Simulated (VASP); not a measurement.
# Ag in VASP: relaxation of the atoms with PBE

Aim: the relaxation of the atoms of Ag with PBE.

Everything below comes from runs of VASP 6.6.1. Logs are shortened: lines on timing, memory, paths and dates and some standing lists are left out, and cuts for length are marked.

## Step 1: The cell of the first run

The cell holds a slab with vacuum, 28 atoms: a = 8.803 Å, b = 8.803 Å, c = 16.150 Å, α = 90.00°, β = 90.00°, γ = 90.00°.

## Step 2: Relaxation of the atoms, PBE

Input file INCAR:

```
SYSTEM = Ag
PREC = Accurate
ENCUT = 520
EDIFF = 1E-6
ISMEAR = 0
SIGMA = 0.1
LREAL = Auto
LASPH = .TRUE.
NELM = 80
ALGO = Normal
ISIF = 2
LWAVE = .FALSE.
LCHARG = .FALSE.
GGA = PE
IBRION = 2
NSW = 80
EDIFFG = -0.02
KPAR = 2
```

Input file KPOINTS:

```
Automatic mesh
0
G
  3 3 1
  0 0 0
```

Input file POSCAR:

```
Ag
1.0
    8.8034794258      0.0000000000      0.0000000000
    0.0000000000      8.8034794258      0.0000000000
    0.0000000000      0.0000000000     16.1500000000
Ag
28
Selective dynamics
Direct
    0.0000000000      0.0000000000      0.3715170300  F F F
    0.3333333300      0.0000000000      0.3715170300  F F F
    0.6666666700      0.0000000000      0.3715170300  F F F
    0.0000000000      0.3333333300      0.3715170300  F F F
    0.3333333300      0.3333333300      0.3715170300  F F F
    0.6666666700      0.3333333300      0.3715170300  F F F
    0.0000000000      0.6666666700      0.3715170300  F F F
    0.3333333300      0.6666666700      0.3715170300  F F F
    0.6666666700      0.6666666700      0.3715170300  F F F
    0.1666666700      0.1666666700      0.5000000000  T T T
    0.5000000000      0.1666666700      0.5000000000  T T T
    0.8333333300      0.1666666700      0.5000000000  T T T
    0.1666666700      0.5000000000      0.5000000000  T T T
    0.5000000000      0.5000000000      0.5000000000  T T T
    0.8333333300      0.5000000000      0.5000000000  T T T
    0.1666666700      0.8333333300      0.5000000000  T T T
    0.5000000000      0.8333333300      0.5000000000  T T T
    0.8333333300      0.8333333300      0.5000000000  T T T
    0.0000000000      0.0000000000      0.6284829700  T T T
    0.3333333300      0.0000000000      0.6284829700  T T T
    0.6666666700      0.0000000000      0.6284829700  T T T
    0.0000000000      0.3333333300      0.6284829700  T T T
    0.3333333300      0.3333333300      0.6284829700  T T T
    0.6666666700      0.3333333300      0.6284829700  T T T
    0.0000000000      0.6666666700      0.6284829700  T T T
    0.3333333300      0.6666666700      0.6284829700  T T T
    0.6666666700      0.6666666700      0.6284829700  T T T
    0.1689385000      0.1678025800      0.7441176500  T T T
```

Potentials or basis: VASP PAW PBE potentials, release 64 (Ag).

Run with:

```sh
$ cat potpaw_PBE.64/Ag/POTCAR > POTCAR
$ mpirun -np 8 vasp_std > vasp.out
```

OUTCAR:

```text
SYSTEM = Ag
   PREC = Accurate
   ENCUT = 520
   EDIFF = 1E-6
   ISMEAR = 0
   LREAL = Auto
   LASPH = .TRUE.
   NELM = 80
   ISIF = 2
   GGA = PE
   IBRION = 2
   NSW = 80
   EDIFFG = -0.02

 ion  position               nearest neighbor table
   1  0.000  0.000  0.372-   2 2.93   3 2.93   4 2.93   7 2.93  10 2.93  12 2.93  16 2.93  18 2.93

   2  0.333  0.000  0.372-  10 2.93  16 2.93   8 2.93   1 2.93   5 2.93  11 2.93  17 2.93   3 2.93

   3  0.667  0.000  0.372-  12 2.93  18 2.93   9 2.93   1 2.93   6 2.93  17 2.93  11 2.93   2 2.93
[... 45 lines left out ...]
  26  0.333  0.667  0.628-  16 2.93  13 2.93  17 2.93  20 2.93  25 2.93  14 2.93  23 2.93  27 2.93

  27  0.667  0.667  0.628-  18 2.93  17 2.93  15 2.93  21 2.93  25 2.93  14 2.93  24 2.93  26 2.93

  28  0.169  0.168  0.744-  23 2.78  20 2.79  22 2.80  19 2.81

  LATTYP: Found a simple tetragonal cell.
 ALAT       =     8.8034794258
 C/A-ratio  =     1.8345019303

  Lattice vectors:

 A1 = (   8.8034794258,   0.0000000000,   0.0000000000)
 A2 = (   0.0000000000,   8.8034794258,   0.0000000000)
 A3 = (   0.0000000000,   0.0000000000,  16.1500000000)

Analysis of symmetry for initial positions (statically):
=====================================================================
 Subroutine PRICEL returns:
 Original cell was already a primitive cell.

 Routine SETGRP: Setting up the symmetry group for a
 simple tetragonal supercell.

 Subroutine GETGRP returns: Found  1 space group operations
 (whereof  1 operations were pure point group operations)
 out of a pool of 16 trial point group operations.

The static configuration has the point symmetry C_1 .

Analysis of symmetry for dynamics (positions and initial velocities):
=====================================================================
 Subroutine PRICEL returns:
 Original cell was already a primitive cell.

 Routine SETGRP: Setting up the symmetry group for a
 simple tetragonal supercell.

 Subroutine GETGRP returns: Found  1 space group operations
 (whereof  1 operations were pure point group operations)
 out of a pool of 16 trial point group operations.

The dynamic configuration has the point symmetry C_1 .

Analysis of constrained symmetry for selective dynamics:
=====================================================================
 Subroutine PRICEL returns:
 Original cell was already a primitive cell.

 Routine SETGRP: Setting up the symmetry group for a
 simple tetragonal supercell.

 Subroutine GETGRP returns: Found  1 space group operations
 (whereof  1 operations were pure point group operations)
 out of a pool of 16 trial point group operations.

The constrained configuration has the point symmetry C_1 .

 Subroutine INISYM returns: Found  1 space group operations
 (whereof  1 operations are pure point group operations),
 and found     1 'primitive' translations

----------------------------------------------------------------------------------------

                                     Primitive cell

  volume of cell :    1251.6452

  direct lattice vectors                    reciprocal lattice vectors
     8.803479426  0.000000000  0.000000000     0.113591451  0.000000000  0.000000000
     0.000000000  8.803479426  0.000000000     0.000000000  0.113591451  0.000000000
     0.000000000  0.000000000 16.150000000     0.000000000  0.000000000  0.061919505

  length of vectors
     8.803479426  8.803479426 16.150000000     0.113591451  0.113591451  0.061919505

  position of ions in fractional coordinates (direct lattice)
     0.000000000  0.000000000  0.371517030
     0.333333330  0.000000000  0.371517030
     0.666666670  0.000000000  0.371517030
     0.000000000  0.333333330  0.371517030
     0.333333330  0.333333330  0.371517030
     0.666666670  0.333333330  0.371517030
[... 20 lines left out ...]
     0.666666670  0.666666670  0.628482970
     0.168938500  0.167802580  0.744117650

  ion indices of the primitive-cell ions
   primitive index   ion index
                 1           1
                 2           2
                 3           3
                 4           4
                 5           5
                 6           6
[... 20 lines left out ...]
                27          27
                28          28

----------------------------------------------------------------------------------------

 KPOINTS: Automatic mesh

Automatic generation of k-mesh.
 Grid dimensions read from file:
 generate k-points for:    3    3    1

 Generating k-lattice:

  Cartesian coordinates                     Fractional coordinates (reciprocal lattice)
     0.037863817  0.000000000  0.000000000     0.333333333  0.000000000  0.000000000
     0.000000000  0.037863817  0.000000000     0.000000000  0.333333333  0.000000000
     0.000000000  0.000000000  0.061919505     0.000000000  0.000000000  1.000000000

  Length of vectors
     0.037863817  0.037863817  0.061919505

  Shift w.r.t. Gamma in fractional coordinates (k-lattice)
     0.000000000  0.000000000  0.000000000

 Subroutine IBZKPT returns following result:
 ===========================================

 Found      5 irreducible k-points:

 Following reciprocal coordinates:
            Coordinates               Weight
  0.000000  0.000000  0.000000      1.000000
  0.333333  0.000000  0.000000      2.000000
  0.000000  0.333333  0.000000      2.000000
  0.333333  0.333333  0.000000      2.000000
 -0.333333  0.333333  0.000000      2.000000
   k-points           NKPTS =      5   k-points in BZ     NKDIM =      5   number of bands    NBANDS=    184
   number of dos      NEDOS =    301   number of ions     NIONS =     28
   total plane-waves  NPLWV = 588000
   dimension x,y,z NGX =    70 NGY =   70 NGZ =  120
   dimension x,y,z NGXF=   140 NGYF=  140 NGZF=  240
   ions per type =              28
   NGX,Y,Z   is equivalent  to a cutoff of  13.22, 13.22, 12.35 a.u.
   NGXF,Y,Z  is equivalent  to a cutoff of  26.44, 26.44, 24.71 a.u.
 SYSTEM =  Ag
   PREC   = accura    normal or accurate (medium, high low for compatibility)
   ISTART =      0    job   : 0-new  1-cont  2-samecut
   ICHARG =      2    charge: 1-file 2-atom 10-const
   ISPIN  =      1    spin polarized calculation?
   LNONCOLLINEAR =      F non collinear calculations
   LSORBIT =      F    spin-orbit coupling
   LASPH  =      T    aspherical Exc in radial PAW
   ENCUT  =  520.0 eV  38.22 Ry    6.18 a.u.  16.37 16.37 30.03*2*pi/ulx,y,z
   NELM   =     80;   NELMIN=  2; NELMDL= -5     # of ELM steps
   EDIFF  = 0.1E-05   stopping-criterion for ELM
   LREAL  =      T    real-space projection
   EDIFFG = -.2E-01   stopping-criterion for IOM
   NSW    =     80    number of steps for IOM
   IBRION =      2    ionic relax: 0-MD 1-quasi-New 2-CG
   NFREE  =      1    steps in history (QN), initial steepest desc. (CG)
   ISIF   =      2    stress and relaxation
   ISYM   =      2    0-nonsym 1-usesym 2-fastsym
   POTIM  = 0.5000    time-step for ionic-motion
   TEBEG  =    0.0;   TEEND  =   0.0 temperature during run
   PSTRESS=    0.0 pullay stress
   NELECT =     308.0000    total number of electrons
   NUPDOWN=      -1.0000    fix difference up-down
   EMIN   =  10.00;   EMAX   =-10.00  energy-range for DOS
   EFERMI =   0.00;   METHOD = LEGACY
   ISMEAR =     0;   SIGMA  =   0.10  broadening in eV -4-tet -1-fermi 0-gaus
   EFERMI_NEDOS =   21; number of points for ismear=-14 and -15
   IALGO  =     38    algorithm
   IMIX   =      4    mixing-type and parameters
     AMIX     =   0.40;   BMIX     =  1.00
     AMIX_MAG =   1.60;   BMIX_MAG =  1.00
  volume/ion in A,a.u.               =      44.70       301.66
  Fermi-wavevector in a.u.,A,eV,Ry     =   1.025883  1.938638 14.319271  1.052437
  Thomas-Fermi vector in A             =   2.159747
   LORBIT       =      0    0 simple, 1 ext, 2 COOP (PROOUT), +10 PAW based schemes
   GGA     = PE    functional components
   LHFCALC =     F    Hartree Fock is set to
   AEXX    =    0.0000 exact exchange contribution
   IVDW    =     0    specifies the selected vdW correction
   LEPSILON=     F    determine dielectric tensor
   LRPA    =     F    only Hartree local field effects (RPA)
 conjugate gradient relaxation of ions
 non-spin polarized calculation
 Gauss-broadening in eV      SIGMA  =   0.10
  energy-cutoff  :      520.00
  volume of cell :     1251.65
 maximum number of plane-waves:     33721
 NGX is ok and might be reduce to    70

--------------------------------------- Ionic step        1  -------------------------------------------

 number of electron     307.9999955 magnetization

 Free energy of the ion-electron system (eV)
  ---------------------------------------------------
  ext. energy  EPLUGINS =         0.00000000
  ---------------------------------------------------
  free energy    TOTEN  =       -67.88977404 eV

  energy without entropy =      -67.86655028  energy(sigma->0) =      -67.87816216

------------------------ aborting loop because EDIFF is reached ----------------------------------------

  FORCE on cell =-STRESS in cart. coord.  units (eV):
  Direction    XX          YY          ZZ          XY          YZ          ZX
  --------------------------------------------------------------------------------------
  -------------------------------------------------------------------------------------
  Total      -11.1012085    -11.0992718     -5.3277493      0.0016224     -0.0401118     -0.0810211
  in kB      -14.2101810    -14.2077018     -6.8198234      0.0020768     -0.0513455     -0.1037117
  external PRESSURE =     -11.7459020 kB  Pullay stress =       0.0000000 kB
[... 167 lines left out ...]
  FREE ENERGIE OF THE ION-ELECTRON SYSTEM (eV)
  ---------------------------------------------------
  free  energy   TOTEN  =       -67.9238780892 eV

  energy  without entropy=      -67.9020130847  energy(sigma->0) =      -67.91294559

[... ionic steps 4 to 8 ...]

--------------------------------------- Ionic step        9  -------------------------------------------

 number of electron     308.0000023 magnetization

------------------------ aborting loop because EDIFF is reached ----------------------------------------
[... 119 lines left out ...]
--------------------------------------- Ionic step       11  -------------------------------------------

 number of electron     308.0000001 magnetization

 Free energy of the ion-electron system (eV)
  ---------------------------------------------------
  ext. energy  EPLUGINS =         0.00000000
  ---------------------------------------------------
  free energy    TOTEN  =       -67.96425582 eV

  energy without entropy =      -67.94391869  energy(sigma->0) =      -67.95408726

 E-fermi :   0.6567     XC(G=0):  -5.8314

 val. band max:        0.6092180634   @ k =   0.0000   0.3333   0.0000
 cond. band min:       0.8791359925   @ k =   0.3333   0.0000   0.0000
 fundamental gap:      0.2699179291
 Fermi energy:         0.6567279567

 k-point     1 :       0.0000    0.0000    0.0000
  band No.  band energies     occupation
      1      -6.1098      2.00000
      2      -5.2088      2.00000
      3      -5.1957      2.00000
      4      -5.1873      2.00000
      5      -5.1873      2.00000
      6      -5.1450      2.00000
[... 834 lines left out ...]
    165       2.5432      0.00000
    166       2.5611      0.00000
 [bands above 166 left out]

------------------------ aborting loop because EDIFF is reached ----------------------------------------

  FORCE on cell =-STRESS in cart. coord.  units (eV):
  Direction    XX          YY          ZZ          XY          YZ          ZX
  --------------------------------------------------------------------------------------
  -------------------------------------------------------------------------------------
  Total       -8.1838495     -8.1843938     -0.4788152      0.0012229     -0.0260943     -0.0347074
  in kB      -10.4757948    -10.4764916     -0.6129107      0.0015653     -0.0334022     -0.0444275
  external PRESSURE =      -7.1883991 kB  Pullay stress =       0.0000000 kB
[... 43 lines left out ...]
  FREE ENERGIE OF THE ION-ELECTRON SYSTEM (eV)
  ---------------------------------------------------
  free  energy   TOTEN  =       -67.9642558229 eV

  energy  without entropy=      -67.9439186918  energy(sigma->0) =      -67.95408726

 reached required accuracy - stopping structural energy minimisation
```

It took 27 min on 8 MPI ranks of Intel Xeon 6975P-C (Granite Rapids), shared host; peak memory 0.58 GiB.

Results:

- Free energy: -67.9643 eV
- Energy gained by relaxing: 2.7 meV/atom
- Ionic steps: 11
- Band gap on the k mesh: zero (bands 154 and 155 overlap by 1.09 eV)

The path:
```tsv
step	energy change (eV)	largest force on free atoms (eV/Å)	pressure (GPa)
1	0.0000	0.1984	-1.17
2	-0.0134	0.1791	-1.15
3	-0.0341	0.1901	-1.09
4	-0.0354	0.2272	-1.07
5	-0.0482	0.1570	-1.01
6	-0.0641	0.0972	-0.87
7	-0.0654	0.1133	-0.82
8	-0.0715	0.0497	-0.78
9	-0.0734	0.0265	-0.74
10	-0.0736	0.0274	-0.73
11	-0.0745	0.0179	-0.72
```

Final structure:
```xyz
28
Lattice="8.8035 0.0000 0.0000 0.0000 8.8035 0.0000 0.0000 0.0000 16.1500" Properties=species:S:1:pos:R:3 pbc="T T T"
Ag    0.0000    0.0000    6.0000
Ag    2.9345    0.0000    6.0000
Ag    5.8690    0.0000    6.0000
Ag    0.0000    2.9345    6.0000
Ag    2.9345    2.9345    6.0000
Ag    5.8690    2.9345    6.0000
Ag    0.0000    5.8690    6.0000
Ag    2.9345    5.8690    6.0000
Ag    5.8690    5.8690    6.0000
Ag    1.4682    1.4679    8.0366
Ag    4.3826    1.4677    8.0271
Ag    7.3582    1.4674    8.0280
Ag    1.4680    4.3819    8.0271
Ag    4.3910    4.3907    8.0242
Ag    7.3479    4.3906    8.0246
Ag    1.4678    7.3576    8.0281
Ag    4.3908    7.3477    8.0245
Ag    7.3479    7.3475    8.0254
Ag    8.7791    8.7782   10.1055
Ag    2.9625    8.7788   10.1041
Ag    5.8702    0.0110   10.0458
Ag    8.7791    2.9621   10.1044
Ag    2.9621    2.9612   10.1030
Ag    5.8707    2.9238   10.0454
Ag    0.0112    5.8696   10.0462
Ag    2.9239    5.8702   10.0452
Ag    5.8697    5.8697   10.0162
Ag    1.4699    1.4694   11.9294
```

Caveat: there is no dipole correction, which matters where the two faces differ.

The gap in the log of VASP goes by the Fermi energy; the results here count the filled bands.